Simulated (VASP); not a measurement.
Ta:

```
CELL_PARAMETERS angstrom
3.04845 0.00000 0.00000
-1.52422 2.64003 0.00000
0.00000 0.00000 9.83185
ATOMIC_POSITIONS crystal
Ta 0.00000 0.00000 0.00000
Ta 0.00000 0.00000 0.50000
Ta 0.33333 0.66667 0.75000
Ta 0.66667 0.33333 0.25000
```

This isn't the form of Ta at room conditions, which is bcc.

| Property | Result |
| --- | --- |
| Program | VASP 6.6.1 |
| Task | relaxation of cell and atoms |
| Functional | PBEsol |
| Potentials or basis | VASP PAW PBE potentials, release 64 (Ta_pv) |
| Cutoff | 500 eV |
| k mesh | 6 × 6 × 2 |
| Occupations | gaussian, width 0.1 eV |
| Spin | no spin polarisation |

At the start: pressure -14.4 GPa; volume 19.78 Å³/atom.

Problem. Where does the relaxation end?

Solution. Over 10 steps the energy falls by 91.2 meV/atom and the volume is 18.13 Å³/atom (-8.4 %); space group P6_3/mmc (No. 194, to 0.1 Å) before and after.

Step by step:
| step | energy change (eV) | largest force (eV/Å) | pressure (GPa) | volume (Å³) |
| --- | --- | --- | --- | --- |
| 1 | 0.0000 | 0.0000 | -14.43 | 79.13 |
| 2 | 1.3782 | 0.0000 | 52.27 | 60.41 |
| 3 | -0.3276 | 0.0000 | -0.85 | 73.01 |
| 4 | -0.3298 | 0.0000 | 0.31 | 72.59 |
| 5 | -0.3298 | 0.0000 | 0.66 | 72.46 |
| 6 | -0.3644 | 0.0000 | 0.61 | 72.30 |
| 7 | -0.3646 | 0.0000 | 0.63 | 72.29 |
| 8 | -0.3646 | 0.0000 | 0.63 | 72.28 |
| 9 | -0.3633 | 0.0000 | -1.20 | 72.94 |
| 10 | -0.3650 | 0.0000 | 0.00 | 72.51 |

Final structure:
```yaml
crystal:
  lattice:
    - [2.91432, 0.00000, 0.00000]
    - [-1.45716, 2.52388, 0.00000]
    - [0.00000, 0.00000, 9.85772]
  atoms:
    - { symbol: Ta, position: [0.00000, 0.00000, 0.00000] }
    - { symbol: Ta, position: [0.00000, 0.00000, 0.50000] }
    - { symbol: Ta, position: [0.33333, 0.66667, 0.75000] }
    - { symbol: Ta, position: [0.66667, 0.33333, 0.25000] }
```

Caveat: the k points lie up to 0.41 Å⁻¹ apart in the final cell, too coarse for converged energies and pressures of a metal; the PAW data sets were made with another functional, which shifts forces and pressure a little.

Time and hardware: the PBEsol cell relaxation behind this (4 atoms in its input) needed 3.9 min of wall time on one MPI rank of Intel Xeon 8481C. Launch command: `mpirun -np 1 vasp_std > vasp.out`. The host was shared with other jobs.
